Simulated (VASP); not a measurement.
# V: relaxation of cell and atoms with LDA

Crystal: V.

```xyz
1
Lattice="-1.4629 1.4629 1.4629 1.4629 -1.4629 1.4629 1.4629 1.4629 -1.4629" Properties=species:S:1:pos:R:3 pbc="T T T"
V     0.0000    0.0000    0.0000
```

```yaml
Program: VASP 6.6.1
Task: relaxation of cell and atoms
Functional: LDA
Potentials_or_basis: VASP PAW LDA potentials, release 64 (V_sv)
Cutoff: 500 eV
k_mesh: 16 × 16 × 16
Occupations: fermi-dirac, width 0.15 eV
Spin: no spin polarisation
Dipole_correction: no
Further_INCAR_settings: ALGO = Normal; EDIFF = 1e-07; IBRION = 2; EDIFFG = -0.001; NSW = 80; ISIF = 3
```

The relaxed volume is 12.60 Å³/atom. The relaxed cell is a = 2.539 Å, b = 2.539 Å, c = 2.539 Å, α = 109.47°, β = 109.47°, γ = 109.47°, the space group after relaxing (to 0.1 Å) is Im-3m (No. 229) and the energy gained by relaxing is 0.3 meV/atom. The ionic steps are 3. The pressure after relaxing is 0.0 GPa. The band gap on the k mesh is zero (an odd number of electrons rules out a gap without spin polarisation).

Step by step:
```csv
step,energy change (eV),largest force (eV/Å),pressure (GPa),volume (Å³)
1,0.0000,0.0000,1.26,12.52
2,0.0002,0.0000,-1.68,12.70
3,-0.0003,0.0000,-0.01,12.60
```

Final structure:
```
V
1.0
    -1.46583    1.46583    1.46583
     1.46583   -1.46583    1.46583
     1.46583    1.46583   -1.46583
V
1
Direct
  0.00000 0.00000 0.00000
```

Levels at points of the mesh, in eV from the Fermi level:
```
           k point  band 5  band 6  band 7  band 8  band 9  band 10
(0.00, 0.00, 0.00)   -6.69    0.36    0.36    0.36    2.53     2.53
(0.50, 0.00, 0.00)   -3.45   -1.33    1.96    2.56    2.94     4.47
(0.50, 0.50, 0.50)   -3.37   -3.37    4.03    4.03    4.03    10.82
```

Wall time 31 s on 1 thread of Intel Xeon 8481C, with other jobs on the host, peak memory 0.13 GiB.
